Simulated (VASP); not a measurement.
The system is MgZn3Se3S.

```xyz
8
Lattice="4.0492 0.0000 0.0000 -2.0246 3.5067 0.0000 0.0000 0.0000 13.2359" Properties=species:S:1:pos:R:3 pbc="T T T"
Mg    2.0246    1.1689    3.1835
Zn    2.0246    1.1689    9.9587
Zn    0.0000    2.3378    0.0566
Zn    0.0000    2.3378    6.6405
Se    0.0000    2.3378    9.1304
Se    2.0246    1.1689   12.4508
Se    2.0246    1.1689    5.7971
S     0.0000    2.3378    2.4172
```

Base run:

```yaml
Program: VASP 6.6.1
Functional: PBEsol
Potentials_or_basis: VASP PAW PBE potentials, release 64 (Mg, Zn, Se, S)
Cutoff: 600 eV
k_mesh: 12 × 12 × 2
Occupations: gaussian, width 0.02 eV
Spin: no spin polarisation
```

Its results: band gap on the k mesh 1.38 eV; pressure -2.5 GPa; largest force 0.127 eV/Å.

Problem. The run is repeated on the same cell with these changes: functional from PBEsol to PBE. What comes out?

Solution. Band gap on the k mesh 1.50 eV; pressure 0.1 GPa; largest force 0.022 eV/Å.

PBE binds less tightly than PBEsol, so the same cell stands under more pressure.

Caveats: the PAW data sets were made with another functional, which shifts forces and pressure a little (at least some runs).

Wall time of the runs with 8 atoms in the input: PBE single point, 7.4 min; PBEsol single point, 10 min. They ran on one MPI rank of virtual AMD Turin. Launch command: `mpirun -np 1 vasp_std > vasp.out`. The times give a sense of scale, and aren't a controlled comparison. The hosts were shared, so the times are rough.
